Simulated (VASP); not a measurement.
# MgSnSb2 (P3m1) in VASP: settings compared

MgSnSb2 is run at these levels: LDA, PBEsol, PBE; tasks: single point.

Program: VASP 6.6.1. These are calculated values, not measurements. Logs are shortened: lines on timing, memory, paths and dates and some standing lists are left out, and cuts for length are marked.

### Step 1. The cell of the first run

The structure is trigonal, space group P3m1 (No. 156). The conventional cell has a = 4.574 Å, b = 4.574 Å, c = 7.348 Å, α = 90.00°, β = 90.00°, γ = 120.00°. Within 3.6 Å of Mg (site symmetry 3m) lie 4 Sb at 2.69 to 2.89 Å. Sn (site symmetry 3m) has 4 Sb at 2.74 to 2.89 Å within 3.6 Å. Within 3.8 Å of Sb (site symmetry 3m) lie 1 Mg at 2.89 Å and 3 Sn at 2.89 Å. Within 3.6 Å of Sb (site symmetry 3m) lie 3 Mg at 2.69 Å and 1 Sn at 2.74 Å.

### Step 2. Single point, LDA

The input, INCAR:

```
PREC = Accurate
ENCUT = 600
EDIFF = 1E-6
ISMEAR = -1
SIGMA = 0.02
LREAL = False
LASPH = True
NELM = 120
ALGO = Normal
ISIF = 2
LWAVE = False
LCHARG = False
GGA = CA
NBANDS = 21
GGA_COMPAT = False
```

The input, KPOINTS:

```
Automatic mesh
0
Gamma
  6 6 4
```

The input, POSCAR:

```
MgSnSb2
1.0
    4.5744854443      0.0000000000      0.0000000000
   -2.2872427222      3.9616206040      0.0000000000
    0.0000000000      0.0000000000      7.3484365373
Mg Sn Sb
1 1 2
Direct
    0.3333333333      0.6666666667     -0.0314149725
    0.6666666667      0.3333333333      0.5230964229
    0.3333333333      0.6666666667      0.3618864173
    0.6666666667      0.3333333333      0.8964321324
```

Potentials or basis: VASP PAW LDA potentials, release 64 (Mg, Sn_d, Sb).

Run with:

```
cat potpaw_LDA.64/Mg/POTCAR potpaw_LDA.64/Sn_d/POTCAR potpaw_LDA.64/Sb/POTCAR > POTCAR
mpirun -np 1 vasp_std > vasp.out
```

OUTCAR:

```text
PREC = Accurate
   ENCUT = 600
   EDIFF = 1E-6
   ISMEAR = -1
   LREAL = False
   LASPH = True
   NELM = 120
   ISIF = 2
   GGA = CA

 ion  position               nearest neighbor table
   1  0.333  0.667  0.969-   4 2.69   4 2.69   4 2.69   3 2.89
   2  0.667  0.333  0.523-   4 2.74   3 2.89   3 2.89   3 2.89
   3  0.333  0.667  0.362-   1 2.89   2 2.89   2 2.89   2 2.89
   4  0.667  0.333  0.896-   1 2.69   1 2.69   1 2.69   2 2.74

  LATTYP: Found a hexagonal cell.
 ALAT       =     4.5744854443
 C/A-ratio  =     1.6063963099

  Lattice vectors:

 A1 = (   4.5744854443,   0.0000000000,   0.0000000000)
 A2 = (  -2.2872427222,   3.9616206040,   0.0000000000)
 A3 = (   0.0000000000,   0.0000000000,   7.3484365373)

Analysis of symmetry for initial positions (statically):
=====================================================================
 Subroutine PRICEL returns:
 Original cell was already a primitive cell.

 Routine SETGRP: Setting up the symmetry group for a
 hexagonal supercell.

 Subroutine GETGRP returns: Found  6 space group operations
 (whereof  6 operations were pure point group operations)
 out of a pool of 24 trial point group operations.

The static configuration has the point symmetry C_3v.

Analysis of symmetry for dynamics (positions and initial velocities):
=====================================================================
 Subroutine PRICEL returns:
 Original cell was already a primitive cell.

 Routine SETGRP: Setting up the symmetry group for a
 hexagonal supercell.

 Subroutine GETGRP returns: Found  6 space group operations
 (whereof  6 operations were pure point group operations)
 out of a pool of 24 trial point group operations.

The dynamic configuration has the point symmetry C_3v.

 Subroutine INISYM returns: Found  6 space group operations
 (whereof  6 operations are pure point group operations),
 and found     1 'primitive' translations

----------------------------------------------------------------------------------------

                                     Primitive cell

  volume of cell :     133.1711

  direct lattice vectors                    reciprocal lattice vectors
     4.574485444  0.000000000  0.000000000     0.218603822  0.126210975  0.000000000
    -2.287242722  3.961620604  0.000000000     0.000000000  0.252421950  0.000000000
     0.000000000  0.000000000  7.348436537     0.000000000  0.000000000  0.136083369

  length of vectors
     4.574485444  4.574485444  7.348436537     0.252421951  0.252421950  0.136083369

  position of ions in fractional coordinates (direct lattice)
     0.333333333  0.666666667  0.968585027
     0.666666667  0.333333333  0.523096423
     0.333333333  0.666666667  0.361886417
     0.666666667  0.333333333  0.896432132

  ion indices of the primitive-cell ions
   primitive index   ion index
                 1           1
                 2           2
                 3           3
                 4           4

----------------------------------------------------------------------------------------

 KPOINTS: Automatic mesh

Automatic generation of k-mesh.
 Grid dimensions read from file:
 generate k-points for:    6    6    4

 Generating k-lattice:

  Cartesian coordinates                     Fractional coordinates (reciprocal lattice)
     0.036433970  0.021035163  0.000000000     0.166666667  0.000000000  0.000000000
     0.000000000  0.042070325  0.000000000     0.000000000  0.166666667  0.000000000
     0.000000000  0.000000000  0.034020842     0.000000000  0.000000000  0.250000000

  Length of vectors
     0.042070325  0.042070325  0.034020842

  Shift w.r.t. Gamma in fractional coordinates (k-lattice)
     0.000000000  0.000000000  0.000000000

 Subroutine IBZKPT returns following result:
 ===========================================

 Found     24 irreducible k-points:

 Following reciprocal coordinates:
            Coordinates               Weight
  0.000000  0.000000  0.000000      1.000000
  0.166667 -0.000000  0.000000      6.000000
  0.333333 -0.000000  0.000000      6.000000
  0.500000  0.000000  0.000000      3.000000
  0.166667  0.166667  0.000000      6.000000
  0.333333  0.166667  0.000000     12.000000
[... 16 lines left out ...]
  0.333333  0.166667  0.500000     12.000000
  0.333333  0.333333  0.500000      2.000000
   k-points           NKPTS =     24   k-points in BZ     NKDIM =     24   number of bands    NBANDS=     21
   number of dos      NEDOS =    301   number of ions     NIONS =      4
   total plane-waves  NPLWV =  96000
   dimension x,y,z NGX =    40 NGY =   40 NGZ =   60
   dimension x,y,z NGXF=    80 NGYF=   80 NGZF=  120
   ions per type =               1   1   2
   NGX,Y,Z   is equivalent  to a cutoff of  14.54, 14.54, 13.57 a.u.
   NGXF,Y,Z  is equivalent  to a cutoff of  29.07, 29.07, 27.15 a.u.
 SYSTEM =  unknown system
   PREC   = accura    normal or accurate (medium, high low for compatibility)
   ISTART =      0    job   : 0-new  1-cont  2-samecut
   ICHARG =      2    charge: 1-file 2-atom 10-const
   ISPIN  =      1    spin polarized calculation?
   LNONCOLLINEAR =      F non collinear calculations
   LSORBIT =      F    spin-orbit coupling
   LASPH  =      T    aspherical Exc in radial PAW
   ENCUT  =  600.0 eV  44.10 Ry    6.64 a.u.   9.14  9.14 14.68*2*pi/ulx,y,z
   NELM   =    120;   NELMIN=  2; NELMDL= -5     # of ELM steps
   EDIFF  = 0.1E-05   stopping-criterion for ELM
   LREAL  =      F    real-space projection
   EDIFFG = 0.1E-04   stopping-criterion for IOM
   NSW    =      0    number of steps for IOM
   IBRION =     -1    ionic relax: 0-MD 1-quasi-New 2-CG
   NFREE  =      0    steps in history (QN), initial steepest desc. (CG)
   ISIF   =      2    stress and relaxation
   ISYM   =      2    0-nonsym 1-usesym 2-fastsym
   POTIM  = 0.5000    time-step for ionic-motion
   TEBEG  =    0.0;   TEEND  =   0.0 temperature during run
   PSTRESS=    0.0 pullay stress
   NELECT =      26.0000    total number of electrons
   NUPDOWN=      -1.0000    fix difference up-down
   EMIN   =  10.00;   EMAX   =-10.00  energy-range for DOS
   EFERMI =   0.00;   METHOD = LEGACY
   ISMEAR =    -1;   SIGMA  =   0.02  broadening in eV -4-tet -1-fermi 0-gaus
   EFERMI_NEDOS =   21; number of points for ismear=-14 and -15
   IALGO  =     38    algorithm
   IMIX   =      4    mixing-type and parameters
     AMIX     =   0.40;   BMIX     =  1.00
     AMIX_MAG =   1.60;   BMIX_MAG =  1.00
  volume/ion in A,a.u.               =      33.29       224.67
  Fermi-wavevector in a.u.,A,eV,Ry     =   0.949721  1.794712 12.272040  0.901969
  Thomas-Fermi vector in A             =   2.078030
   LORBIT       =      0    0 simple, 1 ext, 2 COOP (PROOUT), +10 PAW based schemes
   GGA     = CA    functional components
   LHFCALC =     F    Hartree Fock is set to
   AEXX    =    0.0000 exact exchange contribution
   IVDW    =     0    specifies the selected vdW correction
   LEPSILON=     F    determine dielectric tensor
   LRPA    =     F    only Hartree local field effects (RPA)
 non-spin polarized calculation
  energy-cutoff  :      600.00
  volume of cell :      133.17
 maximum number of plane-waves:      4470
 NGX is ok and might be reduce to    40
   NGX = 19   NGY = 19   NGZ = 29

 number of electron      26.0000000 magnetization

 Free energy of the ion-electron system (eV)
  ---------------------------------------------------
  ext. energy  EPLUGINS =         0.00000000
  ---------------------------------------------------
  free energy    TOTEN  =       -16.13046444 eV

  energy without entropy =      -16.12905483  energy(sigma->0) =      -16.12975963

 E-fermi :   4.1195     XC(G=0):  -8.6994

 val. band max:        4.1072265813   @ k =   0.0000   0.0000   0.2500
 cond. band min:       4.2108130652   @ k =   0.0000   0.3333   0.2500
 fundamental gap:      0.1035864839
 Fermi energy:         4.1194836262

 k-point     1 :       0.0000    0.0000    0.0000
  band No.  band energies     occupation
      1     -17.5766      2.00000
      2     -17.5766      2.00000
      3     -17.5605      2.00000
      4     -17.5319      2.00000
      5     -17.5319      2.00000
      6      -6.9063      2.00000
[... 13 lines left out ...]
     20       9.2660      0.00000
     21       9.6596      0.00000

 k-point     2 :       0.1667   -0.0000    0.0000
  band No.  band energies     occupation
      1     -17.5780      2.00000
      2     -17.5747      2.00000
      3     -17.5589      2.00000
      4     -17.5328      2.00000
      5     -17.5321      2.00000
      6      -6.6931      2.00000
[... 13 lines left out ...]
     20       9.4188      0.00000
     21       9.8723      0.00000

 k-point     3 :       0.3333   -0.0000    0.0000
  band No.  band energies     occupation
      1     -17.5810      2.00000
      2     -17.5709      2.00000
      3     -17.5560      2.00000
      4     -17.5347      2.00000
      5     -17.5325      2.00000
      6      -6.1136      2.00000
[... 13 lines left out ...]
     20      10.0672      0.00000
     21      10.7949      0.00000
[... 457 lines left out ...]
 k-point    23 :       0.3333    0.1667    0.5000
  band No.  band energies     occupation
      1     -17.5811      2.00000
      2     -17.5702      2.00000
      3     -17.5548      2.00000
      4     -17.5351      2.00000
      5     -17.5332      2.00000
      6      -5.5283      2.00000
[... 13 lines left out ...]
     20       9.6034      0.00000
     21      10.7813      0.00000

 k-point    24 :       0.3333    0.3333    0.5000
  band No.  band energies     occupation
      1     -17.5803      2.00000
      2     -17.5705      2.00000
      3     -17.5544      2.00000
      4     -17.5345      2.00000
      5     -17.5343      2.00000
      6      -5.1299      2.00000
[... 13 lines left out ...]
     20      10.0690      0.00000
     21      10.4936      0.00000

------------------------ aborting loop because EDIFF is reached ----------------------------------------

  FORCE on cell =-STRESS in cart. coord.  units (eV):
  Direction    XX          YY          ZZ          XY          YZ          ZX
  --------------------------------------------------------------------------------------
  -------------------------------------------------------------------------------------
  Total        0.0686376      0.0686376      0.0066890     -0.0000000     -0.0000000      0.0000000
  in kB        0.8257770      0.8257770      0.0804756     -0.0000000     -0.0000000      0.0000000
  external PRESSURE =       0.5773432 kB  Pullay stress =       0.0000000 kB

 VOLUME and BASIS-vectors are now :
 -----------------------------------------------------------------------------
  energy-cutoff  :      600.00
  volume of cell :      133.17
      direct lattice vectors                 reciprocal lattice vectors
     4.574485444  0.000000000  0.000000000     0.218603822  0.126210975  0.000000000
    -2.287242722  3.961620604  0.000000000     0.000000000  0.252421950  0.000000000
     0.000000000  0.000000000  7.348436537     0.000000000  0.000000000  0.136083369

 POSITION                                       TOTAL-FORCE (eV/Angst)
 -----------------------------------------------------------------------------------
     -0.00000      2.64108      7.11759         0.000000     -0.000000     -0.005622
      2.28724      1.32054      3.84394        -0.000000      0.000000      0.014585
     -0.00000      2.64108      2.65930         0.000000     -0.000000     -0.030702
      2.28724      1.32054      6.58737        -0.000000     -0.000000      0.021740
 -----------------------------------------------------------------------------------
    total drift:                               -0.000000      0.000000      0.000671

  FREE ENERGIE OF THE ION-ELECTRON SYSTEM (eV)
  ---------------------------------------------------
  free  energy   TOTEN  =       -16.1304644352 eV

  energy  without entropy=      -16.1290548309  energy(sigma->0) =      -16.12975963
```

Wall time 38 s (1 thread of Intel Xeon 6975P-C (Granite Rapids), shared host); peak memory 0.3 GiB.

Results:

| Quantity | Value |
| --- | --- |
| Free energy | -16.1305 eV |
| Pressure | 0.1 GPa |
| Largest force | 0.031 eV/Å |
| Band gap on the k mesh | zero (bands 13 and 14 overlap by 0.23 eV) |

Forces in eV/Å, atoms in the order of the input:
```
Mg   0.000  0.000 -0.006
Sn   0.000  0.000  0.015
Sb   0.000  0.000 -0.031
Sb   0.000  0.000  0.022
```

Caveat: spin-orbit coupling is left out, which moves the levels of the heavy elements.

### Step 3. Single point, PBEsol

This run uses another cell than the first one, of 34.33 Å³/atom.

INCAR: that of step 2 with these lines changed.

```diff
@@ -12,3 +12,3 @@
 LCHARG = False
-GGA = CA
+GGA = PS
 NBANDS = 21
```

KPOINTS is that of step 2.

The input, POSCAR:

```
MgSnSb2
1.0
    4.6224522459      0.0000000000      0.0000000000
   -2.3112261229      4.0031610727      0.0000000000
    0.0000000000      0.0000000000      7.4218094874
Mg Sn Sb
1 1 2
Direct
    0.3333333333      0.6666666667     -0.0321814799
    0.6666666667      0.3333333333      0.5234187572
    0.3333333333      0.6666666667      0.3626307922
    0.6666666667      0.3333333333      0.8961319305
```

Potentials or basis: VASP PAW PBE potentials, release 64 (Mg, Sn_d, Sb).

Run with:

```
cat potpaw_PBE.64/Mg/POTCAR potpaw_PBE.64/Sn_d/POTCAR potpaw_PBE.64/Sb/POTCAR > POTCAR
mpirun -np 1 vasp_std > vasp.out
```

It took 38 s on 1 thread of Intel Xeon 6975P-C (Granite Rapids), shared host; peak memory 0.35 GiB.

It converged, with:

```
Free energy            : -15.2373 eV
Pressure               : 0.1 GPa
Largest force          : 0.023 eV/Å
Band gap on the k mesh : zero (bands 13 and 14 overlap by 0.24 eV)
```

Forces on the atoms (eV/Å):
```
Mg   0.000  0.000  0.014
Sn   0.000  0.000 -0.004
Sb   0.000  0.000 -0.023
Sb   0.000  0.000  0.013
```

Levels at points of the mesh, in eV from the Fermi level:
```tsv
k point	band 9	band 10	band 11	band 12	band 13	band 14	band 15	band 16	band 17	band 18
(0.00, 0.00, 0.00)	-1.40	-1.40	-1.17	-0.18	0.12	0.12	2.14	2.14	2.14	3.42
(0.50, 0.00, 0.00)	-3.40	-3.11	-2.49	-2.01	-0.53	0.44	2.72	2.98	3.11	4.20
(0.00, 0.00, 0.50)	-2.53	-1.28	-1.28	-0.15	-0.15	-0.12	2.28	2.28	2.49	4.27
(0.50, 0.00, 0.50)	-3.79	-2.35	-2.18	-1.36	-0.90	0.30	1.28	2.79	2.93	4.11
```

Caveat: the PAW data sets were made with another functional, which shifts forces and pressure a little; spin-orbit coupling is left out, which moves the levels of the heavy elements.

[end of part 1 of 3]
